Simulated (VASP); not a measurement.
Input of a VASP 6.6.1 run:

File INCAR:

```
  PREC = Accurate
  ENCUT = 400
  EDIFF = 1E-6
  ISMEAR = 1
  SIGMA = 0.1
  LREAL = False
  LASPH = True
  NELM = 120
  ALGO = Normal
  ISIF = 2
  LWAVE = False
  LCHARG = False
  LDIPOL = True
  IDIPOL = 3
  DIPOL = 0.5 0.5 0.500
  GGA = PS
  NBANDS = 69
  GGA_COMPAT = False
  NELMDL = -8
```

The input KPOINTS:

```
regular mesh
0
Gamma
  16 12 1
```

File POSCAR:

```
AlIr
1.0
    4.2270035121      0.0000000000      0.0000000000
    0.0000000000      5.1770008500      0.0000000000
    0.0000000000      0.0000000000     23.7618671665
Ir Al
9 9
Direct
    0.0000000000     -0.0239990438      0.3028117395
    0.5000000000      0.6486959384      0.3451059820
    0.0000000000      0.3261244496      0.3993010304
    0.5000000000     -0.0023614916      0.4489657033
    0.0000000000      0.6666666569      0.4999999922
    0.5000000000      0.3356948139      0.5510342956
    0.0000000000      0.0072089262      0.6006989768
    0.5000000000      0.6846373791      0.6548940239
    0.0000000000      0.3573323686      0.6971882570
    0.0000000000      0.4775409486      0.2958072756
    0.5000000000      0.1569116789      0.3396267174
    0.0000000000      0.8247089847      0.3983988720
    0.5000000000      0.4978420051      0.4469673445
    0.0000000000      0.1666666640      0.4999999992
    0.5000000000      0.8354913285      0.5530326547
    0.0000000000      0.5086243594      0.6016011273
    0.5000000000      0.1764216571      0.6603732843
    0.0000000000      0.8557923763      0.7041927246
```

Potentials or basis: VASP PAW PBE potentials, release 64 (Ir, Al).

The run is started by

```bash
$ cat potpaw_PBE.64/Ir/POTCAR potpaw_PBE.64/Al/POTCAR > POTCAR
$ mpirun -np 1 vasp_std > vasp.out
```

Problem. Predict the band gap on the k mesh.

Solution. Zero (bands 54 and 55 overlap by 0.94 eV).

Problem. Estimate the largest force.

Solution. 0.065 eV/Å.

Forces in eV/Å, atoms in the order of the input:
```
Ir   0.000  0.010 -0.064
Ir   0.000  0.000 -0.009
Ir   0.000 -0.002 -0.006
Ir   0.000  0.001  0.007
Ir   0.000  0.000  0.000
Ir   0.000 -0.001 -0.007
Ir   0.000  0.002  0.006
Ir   0.000  0.000  0.009
Ir   0.000 -0.010  0.064
Al   0.000 -0.005 -0.017
Al   0.000  0.001 -0.005
Al   0.000 -0.006  0.012
Al   0.000 -0.002  0.010
Al   0.000  0.000  0.000
Al   0.000  0.002 -0.010
Al   0.000  0.006 -0.012
Al   0.000 -0.001  0.005
Al   0.000  0.005  0.017
```

Caveat: the PAW data sets were made with another functional, which shifts forces and pressure a little; spin-orbit coupling is left out, which moves the levels of the heavy elements.

The PBEsol single point behind this (18 atoms in its input) took 1.7 h (wall time) on one MPI rank of Intel Xeon 8259CL. The host was shared, so the time is rough.
